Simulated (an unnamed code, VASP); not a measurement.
**BP in VASP and in the unnamed code**

File INCAR:

```
PREC = Accurate
ENCUT = 420
EDIFF = 1E-6
ISMEAR = 0
SIGMA = 0.02
LREAL = False
LASPH = True
NELM = 120
ALGO = Normal
ISIF = 2
LWAVE = False
LCHARG = False
LDIPOL = True
IDIPOL = 3
DIPOL = 0.5 0.5 0.500
GGA = CA
NBANDS = 11
GGA_COMPAT = False
NELMDL = -8
```

The input KPOINTS:

```
Automatic mesh
0
Gamma
  12 12 1
```

File POSCAR:

```
BP
1.0
    3.0020000000      0.0000000000      0.0000000000
   -1.5010000000      2.5998082621      0.0000000000
    0.0000000000      0.0000000000     28.0000000000
B P
1 1
Direct
    0.3333333333      0.6666666667      0.5000000000
    0.6666666667      0.3333333333      0.5000000000
```

Input for the unnamed code:

```yaml
crystal:
  lattice:
    - [3.002, 0.0, 0.0]
    - [-1.501, 2.5998082621, 0.0]
    - [0.0, 0.0, 28.0]
  atoms:
    - { symbol: B, position: [0.3333333333, 0.6666666667, 0.5] }
    - { symbol: P, position: [0.6666666667, 0.3333333333, 0.5] }
  periodic: [true, true, false]
basis:
  ecutwfc: 420
kpoints:
  mp_grid: { grid: [12, 12, 1] }
hamiltonian:
  xc: lda
scf:
  occupations: { method: gaussian, width: 0.02 }
output:
  forces: true
  stress: true
  eigenvalues: true
```

Alike in both runs: task single point; functional LDA; k mesh 12 × 12 × 1; occupations gaussian, width 0.02 eV; no spin polarisation.

```csv
,VASP,unnamed code
version,VASP 6.6.1,unnamed code
potentials or method,"VASP PAW LDA potentials, release 64 (B, P), cutoff 420 eV","scalar-relativistic, plane waves, PAW"
valence electrons in the cell,8,8
```

```tsv
	VASP	unnamed code	unnamed code less VASP
gap on the k mesh at the Fermi level (eV)	0.58	0.57	-0.013
least direct gap on the mesh (eV)	0.58	0.57	-0.013
```

LDA's correlation is that of Perdew and Zunger in VASP and of Perdew and Wang (1992) in the unnamed code.

How long it took:

|  | VASP | unnamed code |
| --- | --- | --- |
| wall time | not given | 3.6 s |
| run on | 1 core | 1 thread |
| processor | Intel Xeon 8259CL | Intel Xeon Platinum 8375C (Ice Lake) |
| launch command | `mpirun -np 1 vasp_std > vasp.out` | `dft run input.yaml --threads 1 --pin off --max-ram 3072MiB --backend cpu --events-out ev --progress --plain --runs-dir out` |

Each run was timed once on a shared host, so it is rough. A time includes anything else that the run computed. The unnamed code was a development build. These times show the scale of the cost.
